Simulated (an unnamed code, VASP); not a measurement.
# One calculation of MgRh, two programs

Contents of INCAR:

```
SYSTEM = MgRh
PREC = Accurate
ENCUT = 520
EDIFF = 1E-6
ISMEAR = -1
SIGMA = 0.05
LREAL = .FALSE.
LASPH = .TRUE.
NELM = 60
ALGO = Normal
ISIF = 2
LWAVE = .FALSE.
LCHARG = .FALSE.
GGA = CA
NBANDS = 16
```

The input KPOINTS:

```
regular mesh
0
G
  10 10 10
  0 0 0
```

POSCAR

```
MgRh
1.0
    3.0992000000      0.0000000000      0.0000000000
    0.0000000000      3.0992000000      0.0000000000
    0.0000000000      0.0000000000      3.0992000000
Mg Rh
1 1
Direct
    0.0250000000      0.0250000000      0.0250000000
    0.4750000000      0.4750000000      0.4750000000
```

Input for the unnamed code:

```yaml
crystal:
  lattice:
    - [3.0992, 0.0, 0.0]
    - [0.0, 3.0992, 0.0]
    - [0.0, 0.0, 3.0992]
  atoms:
    - { symbol: Mg, position: [0.025, 0.025, 0.025] }
    - { symbol: Rh, position: [0.475, 0.475, 0.475] }
kpoints:
  mp_grid: { grid: [10, 10, 10] }
scf:
  occupations: { method: fermi_dirac, width: 0.05 }
hamiltonian:
  xc: lda
  pseudopotentials: { kind: all_electron, lapw: { basis_error: 0.001 } }
output:
  forces: true
  stress: true
  eigenvalues: true
  populations: true
```

Change from the starting cell: shortest bond scaled by 1.1, LAPW.

Alike in both runs: task single point; functional LDA; k mesh 10 × 10 × 10; occupations fermi-dirac, width 0.05 eV; no spin polarisation.

|  | VASP | unnamed code |
| --- | --- | --- |
| version | VASP 6.6.1 | unnamed code |
| potentials or method | VASP PAW LDA potentials, release 64 (Mg, Rh_pv), cutoff 520 eV | all-electron LAPW, scalar-relativistic |

The unnamed code gave:

```
pressure (GPa)                                                : -3.1
traceless stress, the component that is largest in VASP (GPa) : 2.26
rms of the force components (eV/Å)                            : 0.924
```

Q: Which values does VASP return?

A: Pressure (GPa): -3.5; traceless stress, the component that is largest in VASP (GPa): 2.28; rms of the force components (eV/Å): 0.931.

LDA's correlation is that of Perdew and Zunger in VASP and of Perdew and Wang (1992) in the unnamed code. Atom by atom the forces differ by 0.007 eV/Å (rms over components). The unnamed code ran all-electron here, and VASP with PAW potentials.

Run times:

|  | unnamed code | VASP |
| --- | --- | --- |
| wall time | 16 s | not given |
| run on | 1 thread | 1 core |
| processor | Intel Xeon Platinum 8488C (Sapphire Rapids) | AMD EPYC 7R43 (Zen 3) |
| launch command | `dft run input.yaml --threads 1 --pin off --max-ram 2048MiB --backend cpu --events-out ev --progress --plain --runs-dir out` | `mpirun -np 1 vasp_std > vasp.out` |

Each run was timed once on a shared host, so it is rough. A time includes anything else that the run computed. The unnamed code was a development build.
